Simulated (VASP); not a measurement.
# La2Hf2O (P4/mmm) in VASP: further runs

Runs on La2Hf2O. Level: PBE. Tasks: single point.

All numbers are computed with VASP 6.6.1; they aren't measurements. Logs are shortened: lines on timing, memory, paths and dates and some standing lists are left out, and cuts for length are marked.

## Step 1: The cell of the first run

It takes space group P4/mmm (No. 123, tetragonal). The conventional cell has a = 4.548 Å, b = 4.548 Å, c = 5.421 Å, α = 90.00°, β = 90.00°, γ = 90.00°. La (site symmetry 4/mmm) has 4 La at 3.22 Å and 8 Hf at 3.54 Å and 8 O at 4.21 Å within 4.3 Å. La (site symmetry 4/mmm) has 2 O at 2.71 Å and 4 La at 3.22 Å and 8 Hf at 3.54 Å within 3.6 Å. Hf (site symmetry mmm) has 2 O at 2.27 Å within 3.0 Å. O (site symmetry 4/mmm) has 4 Hf at 2.27 Å and 2 La at 2.71 Å within 3.0 Å.

The cell was generated, and may not be a known phase.

## Step 2: Single point, PBE

INCAR reads:

```
SYSTEM = La2Hf2O
PREC = Accurate ; ENCUT = 520
EDIFF = 1E-6 ; ISMEAR = 0
SIGMA = 0.1 ; LREAL = .FALSE.
LASPH = .TRUE. ; NELM = 80
ALGO = Normal ; ISIF = 2
LWAVE = .FALSE. ; LCHARG = .TRUE.
GGA = PE ; LELF = .TRUE.
LVHAR = .TRUE. ; NBANDS = 32
```

KPOINTS reads:

```
Automatic mesh
0
G
  4 4 4
  0 0 0
```

POSCAR reads:

```
La2Hf2O
1.0
    4.5482903999      0.0000000000      0.0000000000
    0.0000000000      4.5482903999      0.0000000000
    0.0000000000      0.0000000000      5.4213797943
La Hf O
2 2 1
Direct
    0.0000000000      0.0000000000      0.0000000000
    0.5000000000      0.5000000000      0.0000000000
    0.0000000000      0.5000000000      0.5000000000
    0.5000000000      0.0000000000      0.5000000000
    0.5000000000      0.5000000000      0.5000000000
```

Potentials or basis: VASP PAW PBE potentials, release 64 (La, Hf_pv, O).

The run is started by

```sh
cat potpaw_PBE.64/La/POTCAR potpaw_PBE.64/Hf_pv/POTCAR potpaw_PBE.64/O/POTCAR > POTCAR
mpirun -np 1 vasp_std > vasp.out
```

OUTCAR:

```text
SYSTEM = La2Hf2O
   PREC = Accurate
   ENCUT = 520
   EDIFF = 1E-6
   ISMEAR = 0
   LREAL = .FALSE.
   LASPH = .TRUE.
   NELM = 80
   ISIF = 2
   GGA = PE

 ion  position               nearest neighbor table
   1  0.000  0.000  0.000-   2 3.22   2 3.22   2 3.22   2 3.22   4 3.54   3 3.54   3 3.54   3 3.54
                             4 3.54   4 3.54   4 3.54   3 3.54
   2  0.500  0.500  0.000-   5 2.71   5 2.71   1 3.22   1 3.22   1 3.22   1 3.22   4 3.54   3 3.54
                             4 3.54   4 3.54   3 3.54   3 3.54   3 3.54   4 3.54
   3  0.000  0.500  0.500-   5 2.27   5 2.27   4 3.22   4 3.22   4 3.22   4 3.22   1 3.54   1 3.54
                             1 3.54   2 3.54   2 3.54   1 3.54   2 3.54   2 3.54
   4  0.500  0.000  0.500-   5 2.27   5 2.27   3 3.22   3 3.22   3 3.22   3 3.22   2 3.54   1 3.54
                             2 3.54   2 3.54   1 3.54   1 3.54   1 3.54   2 3.54
   5  0.500  0.500  0.500-   3 2.27   4 2.27   4 2.27   3 2.27   2 2.71   2 2.71

  LATTYP: Found a simple tetragonal cell.
 ALAT       =     4.5482903999
 C/A-ratio  =     1.1919599053

  Lattice vectors:

 A1 = (   4.5482903999,   0.0000000000,   0.0000000000)
 A2 = (   0.0000000000,   4.5482903999,   0.0000000000)
 A3 = (   0.0000000000,   0.0000000000,   5.4213797943)

Analysis of symmetry for initial positions (statically):
=====================================================================
 Subroutine PRICEL returns:
 Original cell was already a primitive cell.

 Routine SETGRP: Setting up the symmetry group for a
 simple tetragonal supercell.

 Subroutine GETGRP returns: Found 16 space group operations
 (whereof 16 operations were pure point group operations)
 out of a pool of 16 trial point group operations.

The static configuration has the point symmetry D_4h.

Analysis of symmetry for dynamics (positions and initial velocities):
=====================================================================
 Subroutine PRICEL returns:
 Original cell was already a primitive cell.

 Routine SETGRP: Setting up the symmetry group for a
 simple tetragonal supercell.

 Subroutine GETGRP returns: Found 16 space group operations
 (whereof 16 operations were pure point group operations)
 out of a pool of 16 trial point group operations.

The dynamic configuration has the point symmetry D_4h.

 Subroutine INISYM returns: Found 16 space group operations
 (whereof 16 operations are pure point group operations),
 and found     1 'primitive' translations

----------------------------------------------------------------------------------------

                                     Primitive cell

  volume of cell :     112.1518

  direct lattice vectors                    reciprocal lattice vectors
     4.548290400  0.000000000  0.000000000     0.219862830  0.000000000  0.000000000
     0.000000000  4.548290400  0.000000000     0.000000000  0.219862830  0.000000000
     0.000000000  0.000000000  5.421379794     0.000000000  0.000000000  0.184454887

  length of vectors
     4.548290400  4.548290400  5.421379794     0.219862830  0.219862830  0.184454887

  position of ions in fractional coordinates (direct lattice)
     0.000000000  0.000000000  0.000000000
     0.500000000  0.500000000  0.000000000
     0.000000000  0.500000000  0.500000000
     0.500000000  0.000000000  0.500000000
     0.500000000  0.500000000  0.500000000

  ion indices of the primitive-cell ions
   primitive index   ion index
                 1           1
                 2           2
                 3           3
                 4           4
                 5           5

----------------------------------------------------------------------------------------

 KPOINTS: Automatic mesh

Automatic generation of k-mesh.
 Grid dimensions read from file:
 generate k-points for:    4    4    4

 Generating k-lattice:

  Cartesian coordinates                     Fractional coordinates (reciprocal lattice)
     0.054965708  0.000000000  0.000000000     0.250000000  0.000000000  0.000000000
     0.000000000  0.054965708  0.000000000     0.000000000  0.250000000  0.000000000
     0.000000000  0.000000000  0.046113722     0.000000000  0.000000000  0.250000000

  Length of vectors
     0.054965708  0.054965708  0.046113722

  Shift w.r.t. Gamma in fractional coordinates (k-lattice)
     0.000000000  0.000000000  0.000000000

 Subroutine IBZKPT returns following result:
 ===========================================

 Found     18 irreducible k-points:

 Following reciprocal coordinates:
            Coordinates               Weight
  0.000000  0.000000  0.000000      1.000000
  0.250000  0.000000  0.000000      4.000000
  0.500000  0.000000  0.000000      2.000000
  0.250000  0.250000  0.000000      4.000000
  0.500000  0.250000  0.000000      4.000000
  0.500000  0.500000  0.000000      1.000000
[... 10 lines left out ...]
  0.500000  0.250000  0.500000      4.000000
  0.500000  0.500000  0.500000      1.000000
   k-points           NKPTS =     18   k-points in BZ     NKDIM =     18   number of bands    NBANDS=     32
   number of dos      NEDOS =    301   number of ions     NIONS =      5
   total plane-waves  NPLWV =  51840
   dimension x,y,z NGX =    36 NGY =   36 NGZ =   40
   dimension x,y,z NGXF=    72 NGYF=   72 NGZF=   80
   ions per type =               2   2   1
   NGX,Y,Z   is equivalent  to a cutoff of  13.16, 13.16, 12.27 a.u.
   NGXF,Y,Z  is equivalent  to a cutoff of  26.32, 26.32, 24.53 a.u.
 SYSTEM =  La2Hf2O
   PREC   = accura    normal or accurate (medium, high low for compatibility)
   ISTART =      0    job   : 0-new  1-cont  2-samecut
   ICHARG =      2    charge: 1-file 2-atom 10-const
   ISPIN  =      1    spin polarized calculation?
   LNONCOLLINEAR =      F non collinear calculations
   LSORBIT =      F    spin-orbit coupling
   LASPH  =      T    aspherical Exc in radial PAW
   ENCUT  =  520.0 eV  38.22 Ry    6.18 a.u.   8.46  8.46 10.08*2*pi/ulx,y,z
   NELM   =     80;   NELMIN=  2; NELMDL= -5     # of ELM steps
   EDIFF  = 0.1E-05   stopping-criterion for ELM
   LREAL  =      F    real-space projection
   EDIFFG = 0.1E-04   stopping-criterion for IOM
   NSW    =      0    number of steps for IOM
   IBRION =     -1    ionic relax: 0-MD 1-quasi-New 2-CG
   NFREE  =      0    steps in history (QN), initial steepest desc. (CG)
   ISIF   =      2    stress and relaxation
   ISYM   =      2    0-nonsym 1-usesym 2-fastsym
   POTIM  = 0.5000    time-step for ionic-motion
   TEBEG  =    0.0;   TEEND  =   0.0 temperature during run
   PSTRESS=    0.0 pullay stress
   NELECT =      48.0000    total number of electrons
   NUPDOWN=      -1.0000    fix difference up-down
   EMIN   =  10.00;   EMAX   =-10.00  energy-range for DOS
   EFERMI =   0.00;   METHOD = LEGACY
   ISMEAR =     0;   SIGMA  =   0.10  broadening in eV -4-tet -1-fermi 0-gaus
   EFERMI_NEDOS =   21; number of points for ismear=-14 and -15
   IALGO  =     38    algorithm
   IMIX   =      4    mixing-type and parameters
     AMIX     =   0.40;   BMIX     =  1.00
     AMIX_MAG =   1.60;   BMIX_MAG =  1.00
  volume/ion in A,a.u.               =      22.43       151.37
  Fermi-wavevector in a.u.,A,eV,Ry     =   1.233729  2.331410 20.709261  1.522088
  Thomas-Fermi vector in A             =   2.368448
   LORBIT       =      0    0 simple, 1 ext, 2 COOP (PROOUT), +10 PAW based schemes
   GGA     = PE    functional components
   LHFCALC =     F    Hartree Fock is set to
   AEXX    =    0.0000 exact exchange contribution
   IVDW    =     0    specifies the selected vdW correction
   LEPSILON=     F    determine dielectric tensor
   LRPA    =     F    only Hartree local field effects (RPA)
 non-spin polarized calculation
 Gauss-broadening in eV      SIGMA  =   0.10
  energy-cutoff  :      520.00
  volume of cell :      112.15
 maximum number of plane-waves:      3065
 NGX is ok and might be reduce to    36

 number of electron      48.0000004 magnetization

 Free energy of the ion-electron system (eV)
  ---------------------------------------------------
  ext. energy  EPLUGINS =         0.00000000
  ---------------------------------------------------
  free energy    TOTEN  =       -38.85137457 eV

  energy without entropy =      -38.81794646  energy(sigma->0) =      -38.83466051

 E-fermi :   7.8102     XC(G=0): -10.8678

 val. band max:        7.8020537354   @ k =   0.5000   0.0000   0.2500
 cond. band min:       7.8145947057   @ k =   0.2500   0.0000   0.5000
 fundamental gap:      0.0125409703
 Fermi energy:         7.8102242786

 k-point     1 :       0.0000    0.0000    0.0000
  band No.  band energies     occupation
      1     -24.7395      2.00000
      2     -24.0312      2.00000
      3     -23.5139      2.00000
      4     -23.5139      2.00000
      5     -23.2526      2.00000
      6     -23.1692      2.00000
[... 24 lines left out ...]
     31       9.8780      0.00000
     32      10.1498      0.00000

 k-point     2 :       0.2500    0.0000    0.0000
  band No.  band energies     occupation
      1     -24.6570      2.00000
      2     -24.1297      2.00000
      3     -23.4984      2.00000
      4     -23.4796      2.00000
      5     -23.2397      2.00000
      6     -23.1807      2.00000
[... 24 lines left out ...]
     31       9.8734      0.00000
     32      10.1630      0.00000

 k-point     3 :       0.5000    0.0000    0.0000
  band No.  band energies     occupation
      1     -24.5242      2.00000
      2     -24.2761      2.00000
      3     -23.4836      2.00000
      4     -23.4367      2.00000
      5     -23.2100      2.00000
      6     -23.2090      2.00000
[... 24 lines left out ...]
     31       9.8871      0.00000
     32       9.9301      0.00000

 k-point     4 :       0.2500    0.2500    0.0000
  band No.  band energies     occupation
      1     -24.6023      2.00000
      2     -24.1916      2.00000
      3     -23.6108      2.00000
      4     -23.3449      2.00000
      5     -23.2369      2.00000
      6     -23.2303      2.00000
[... 24 lines left out ...]
     31       9.9654      0.00000
     32      10.0708      0.00000

 k-point     5 :       0.5000    0.2500    0.0000
  band No.  band energies     occupation
      1     -24.5259      2.00000
      2     -24.2736      2.00000
      3     -23.6595      2.00000
      4     -23.2929      2.00000
      5     -23.2716      2.00000
      6     -23.2089      2.00000
[... 374 lines left out ...]
     31       9.6683      0.00000
     32       9.7653      0.00000

 k-point    16 :       0.2500    0.2500    0.5000
  band No.  band energies     occupation
      1     -24.6031      2.00000
      2     -24.1816      2.00000
      3     -23.6276      2.00000
      4     -23.3447      2.00000
      5     -23.2447      2.00000
      6     -23.2122      2.00000
[... 24 lines left out ...]
     31       9.9273      0.00000
     32      10.0582      0.00000

 k-point    17 :       0.5000    0.2500    0.5000
  band No.  band energies     occupation
      1     -24.5084      2.00000
      2     -24.2681      2.00000
      3     -23.6824      2.00000
      4     -23.3050      2.00000
      5     -23.2719      2.00000
      6     -23.2052      2.00000
[... 24 lines left out ...]
     31       9.6140      0.00000
     32      10.2281      0.00000

 k-point    18 :       0.5000    0.5000    0.5000
  band No.  band energies     occupation
      1     -24.4984      2.00000
      2     -24.2572      2.00000
      3     -23.7755      2.00000
      4     -23.3626      2.00000
      5     -23.2098      2.00000
      6     -23.2098      2.00000
[... 24 lines left out ...]
     31       9.9971      0.00000
     32      10.0779      0.00000

------------------------ aborting loop because EDIFF is reached ----------------------------------------

  FORCE on cell =-STRESS in cart. coord.  units (eV):
  Direction    XX          YY          ZZ          XY          YZ          ZX
  --------------------------------------------------------------------------------------
  -------------------------------------------------------------------------------------
  Total       -0.5556444     -0.5556444     -0.3705524      0.0000000      0.0000000      0.0000000
  in kB       -7.9378209     -7.9378209     -5.2936348      0.0000000      0.0000000      0.0000000
  external PRESSURE =      -7.0564256 kB  Pullay stress =       0.0000000 kB

 VOLUME and BASIS-vectors are now :
 -----------------------------------------------------------------------------
  energy-cutoff  :      520.00
  volume of cell :      112.15
      direct lattice vectors                 reciprocal lattice vectors
     4.548290400  0.000000000  0.000000000     0.219862830  0.000000000  0.000000000
     0.000000000  4.548290400  0.000000000     0.000000000  0.219862830  0.000000000
     0.000000000  0.000000000  5.421379794     0.000000000  0.000000000  0.184454887

 POSITION                                       TOTAL-FORCE (eV/Angst)
 -----------------------------------------------------------------------------------
      0.00000      0.00000      0.00000         0.000000      0.000000      0.000000
      2.27415      2.27415      0.00000         0.000000      0.000000      0.000000
      0.00000      2.27415      2.71069         0.000000      0.000000      0.000000
      2.27415      0.00000      2.71069         0.000000      0.000000      0.000000
      2.27415      2.27415      2.71069         0.000000      0.000000      0.000000
 -----------------------------------------------------------------------------------
    total drift:                                0.000000      0.000000      0.000000

  FREE ENERGIE OF THE ION-ELECTRON SYSTEM (eV)
  ---------------------------------------------------
  free  energy   TOTEN  =       -38.8513745707 eV

  energy  without entropy=      -38.8179464571  energy(sigma->0) =      -38.83466051
```

It took 51 s on 1 thread of Intel Xeon 6975P-C (Granite Rapids), shared host; peak memory 0.26 GiB.

What came out:

| Item | Value |
| --- | --- |
| Free energy | -38.8514 eV |
| Pressure | -0.7 GPa |
| Band gap on the k mesh | zero (bands 24 and 25 overlap by 0.80 eV) |

Caveat: spin-orbit coupling is left out, which moves the levels of the heavy elements.

(Continued in part 2 of 2.)

The gap in the log of VASP goes by the Fermi energy; the results here count the filled bands.